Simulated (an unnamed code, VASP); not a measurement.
Two plane-wave programs on Te2As

```
Te As
1.0
     0.00000    3.54246    3.54246
     3.54246    0.00000    3.54246
     3.54246    3.54246    0.00000
Te As
2 1
Direct
  0.25000 0.25000 0.25000
  0.75000 0.75000 0.75000
  0.00000 0.00000 0.00000
```

Change from the starting cell: species swapped into the TiH2 type (Fm-3m, No. 225).

Alike in both runs: functional PBE; k mesh 5 × 5 × 5; occupations gaussian, width 0.2 eV; no spin polarisation.

The unnamed code relaxed the structure, and its values are those at the end. VASP's run is a single point on that final structure, the one shown.

|  | VASP | unnamed code |
| --- | --- | --- |
| version | VASP 6.6.1 | unnamed code |
| potentials or method | VASP PAW PBE potentials, release 64 (Te, As), cutoff 500 eV | scalar-relativistic, plane waves, PAW |
| valence electrons in the cell | 17 | 47 |

```tsv
	VASP	unnamed code	unnamed code less VASP
gap on the k mesh at the Fermi level (eV)	none	none	-
pressure (GPa)	0.4	0.4	+0.04
```

A gap of «none» marks a metal or a gap that the smearing closes. With one functional, cell and mesh, what is left measures potentials, basis and numerics. VASP's potentials hold 17 valence electrons a cell and the unnamed code's 47, so a difference there can come from the potentials and not from the codes.

Neither program's run includes spin-orbit coupling.

Time and hardware:

- unnamed code: 9.9 s of wall time on 1 thread of an Intel Xeon at 2.7 GHz, started by `dft run input.yaml --threads 1 --pin off --max-ram 2560MiB --backend cpu --events-out ev --progress --plain --runs-dir out`.

Each run was timed once on a host shared with other jobs, which can slow it. The unnamed code's time covers its whole relaxation, of 4 steps. The unnamed code was a development build. These times show the scale of the cost.
